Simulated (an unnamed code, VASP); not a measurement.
## Pd in VASP and in the unnamed code

File INCAR:

```
ALGO = Normal ; EDIFF = 1E-7
ENCUT = 520 ; GGA = CA
ISIF = 2 ; ISMEAR = -1
ISPIN = 2 ; LASPH = True
LCHARG = False ; LMAXMIX = 4
LORBIT = 11 ; LREAL = False
LWAVE = False ; MAGMOM = 0.5 -0.5
NBANDS = 21 ; NELM = 150
PREC = Accurate ; SIGMA = 0.05
```

The input KPOINTS:

```
k-points
0
Gamma
  19 19 14
```

POSCAR

```
Pd
1.0
    2.7206707925      0.0000000000      0.0000000000
    0.0000000000      2.7206707925      0.0000000000
    0.0000000000      0.0000000000      3.8248119517
Pd
2
Direct
    1.0000000000      0.0000000000      0.0000000000
    0.5000000000      0.5000000000      0.5000000000
```

Input for the unnamed code:

```yaml
crystal:
  lattice:
    - [2.7206707925, 0.0, 0.0]
    - [0.0, 2.7206707925, 0.0]
    - [0.0, 0.0, 3.8248119517]
  atoms:
    - { symbol: Pd, position: [1.0, 0.0, 0.0], spin: 0.5 }
    - { symbol: Pd, position: [0.5, 0.5, 0.5], spin: -0.5 }
hamiltonian:
  xc: lda
  pseudopotentials:
    kind: paw
    paw:
      Pd: "pseudopotentials/Pd.paw"
basis:
  ecutwfc: 420
  fft_grid_basis: typed
kpoints:
  mp_grid: { grid: [19, 19, 14], shift: [0, 0, 0] }
magnetization:
  spin_polarized: true
scf:
  occupations: { method: fermi_dirac, width: 0.05 }
output:
  stress: true
```

Alike in both runs: task single point; functional LDA; k mesh 19 × 19 × 14; occupations fermi-dirac, width 0.05 eV; collinear spin.

|  | VASP | unnamed code |
| --- | --- | --- |
| version | VASP 6.6.1 | unnamed code |
| potentials or method | VASP PAW LDA potentials, release 64 (Pd), cutoff 520 eV | plane waves (420 eV) with PAW, scalar-relativistic |
| valence electrons in the cell | 20 | 36 |

The unnamed code gave:

| Item | Value |
| --- | --- |
| pressure (GPa) | 0.0 |
| traceless stress, the component that is largest in VASP (GPa) | 0.29 |
| net moment per atom (μB) | 0.00 |

Q: Which values does VASP return?

A: Pressure (GPa): 0.2; traceless stress, the component that is largest in VASP (GPa): 0.29; net moment per atom (μB): 0.00.

LDA's correlation is that of Perdew and Zunger in VASP and of Perdew and Wang (1992) in the unnamed code. VASP's potentials hold 20 valence electrons a cell and the unnamed code's 36, so a difference there can come from the potentials and not from the codes. The unnamed code's warnings: seeded moment not kept.
